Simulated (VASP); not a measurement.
Input of a VASP 6.6.1 run:

Contents of INCAR:

```
SYSTEM = NaTaO
PREC = Accurate ; ENCUT = 1130
EDIFF = 1E-7 ; ISMEAR = 0
SIGMA = 0.2 ; LREAL = .FALSE.
LASPH = .TRUE. ; NELM = 120
ALGO = Normal ; ISIF = 3
LWAVE = .FALSE. ; LCHARG = .FALSE.
GGA = PE ; IBRION = 2
NSW = 36 ; EDIFFG = -0.08
GGA_COMPAT = .FALSE. ; NELMIN = 4
```

File KPOINTS:

```
regular mesh
0
G
  5 5 5
  0 0 0
```

POSCAR

```
NaTaO
1.0
    4.1742974300      0.0000000000      0.0000000000
   -2.0871487200      3.6150476200      0.0000000000
    0.0000000000      0.0000000000      3.7719703300
Na Ta O
1 1 1
Direct
    0.3333333300      0.6666666700      0.5000000000
    0.0000000000      0.0000000000      0.5000000000
    0.0000000000      0.0000000000      0.0000000000
```

Potentials or basis: VASP PAW PBE potentials, release 64 (Na_sv, Ta_sv_GW, O).

The run is started by

```bash
$ cat potpaw_PBE.64/Na_sv/POTCAR potpaw_PBE.64/Ta_sv_GW/POTCAR potpaw_PBE.64/O/POTCAR > POTCAR
$ mpirun -np 1 vasp_std > vasp.out
```

Predict the relaxed cell.

a = 5.498 Å, b = 5.498 Å, c = 3.857 Å, α = 90.00°, β = 90.00°, γ = 120.00°.

Predict the space group after relaxing (to 0.1 Å).

P-6m2 (No. 187).

Estimate the band gap on the k mesh.

zero (bands 14 and 15 overlap by 0.29 eV).

Estimate the relaxed volume.

33.65 Å³/atom.

Stress tensor (GPa, compression positive):
```
 0.12  0.00  0.00
 0.00  0.12  0.00
 0.00  0.00 -0.23
```

Caveat: the volume moved by over 15 % at a fixed basis, so the end points are rough; spin-orbit coupling is left out, which moves the levels of the heavy elements.

The PBE cell relaxation behind this (3 atoms in its input) took 7.1 min on one MPI rank of Intel Xeon Platinum 8259CL (Skylake/Cascade Lake). The host was shared with other jobs, which can slow a run.
